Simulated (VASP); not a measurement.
Wanted: the native input for a VASP 6.6.1 run.

* Task: relaxation of cell and atoms
* Functional: PBE
* Dispersion: D3(BJ)
* Potentials or basis: VASP PAW PBE potentials, release 64 (Al, N)
* Cutoff: 600 eV
* k mesh: 9 × 9 × 6
* Occupations: gaussian, width 0.02 eV
* Spin: no spin polarisation
* Dipole correction: no
* Further INCAR settings: ALGO = Normal; EDIFF = 1e-07; IBRION = 2; EDIFFG = -0.002; NSW = 100; ISIF = 3

The structure of AlN lies in POSCAR:

```
AlN
1.0
    3.1285881400      0.0000000000      0.0000000000
   -1.5642940700      2.7094368000      0.0000000000
    0.0000000000      0.0000000000      5.0169550000
Al N
2 2
Direct
    0.6666666700      0.3333333300      0.4992870000
    0.3333333300      0.6666666700      0.9992870000
    0.6666666700      0.3333333300      0.8807130000
    0.3333333300      0.6666666700      0.3807130000
```

One way to write it, as run:

INCAR

```
SYSTEM = AlN
ALGO     = Normal         ! electronic algorithm
EDIFF    = 1E-7           ! SCF threshold, eV
EDIFFG   = -0.002         ! ionic threshold
ENCUT    = 600            ! plane-wave cutoff, eV
GGA      = PE             ! functional
GGA_COMPAT= .FALSE.      
IBRION   = 2              ! ionic algorithm
ISIF     = 3              ! what is computed and relaxed
ISMEAR   = 0              ! smearing method
IVDW     = 12             ! dispersion correction
LASPH    = .TRUE.         ! aspherical terms in the spheres
LCHARG   = .FALSE.        ! write CHGCAR
LREAL    = .FALSE.        ! projectors in reciprocal space
LWAVE    = .FALSE.        ! write WAVECAR
NELM     = 120            ! most SCF steps
NELMIN   = 4            
NSW      = 100            ! ionic steps
PREC     = Accurate       ! precision mode
SIGMA    = 0.02           ! smearing width, eV
```

KPOINTS

```
k-points
0
G
  9 9 6
  0 0 0
```

Potentials or basis: VASP PAW PBE potentials, release 64 (Al, N).

The run is started by

```console
$ cat potpaw_PBE.64/Al/POTCAR potpaw_PBE.64/N/POTCAR > POTCAR
$ mpirun -np 1 vasp_std > vasp.out
```

It gave:

* Relaxed volume: 10.40 Å³/atom
* Relaxed cell: a = 3.107 Å, b = 3.107 Å, c = 4.976 Å, α = 90.00°, β = 90.00°, γ = 120.00°
* Space group after relaxing (to 0.1 Å): P6_3mc (No. 186)
* Energy gained by relaxing: 3.1 meV/atom
* Ionic steps: 7
* Pressure after relaxing: 0.0 GPa
* Band gap on the k mesh: 4.24 eV
* Dispersion energy per atom: -0.270 eV

Wall time 89 s on 1 thread of Intel Xeon 8481C, on a shared host, peak memory 0.21 GiB.
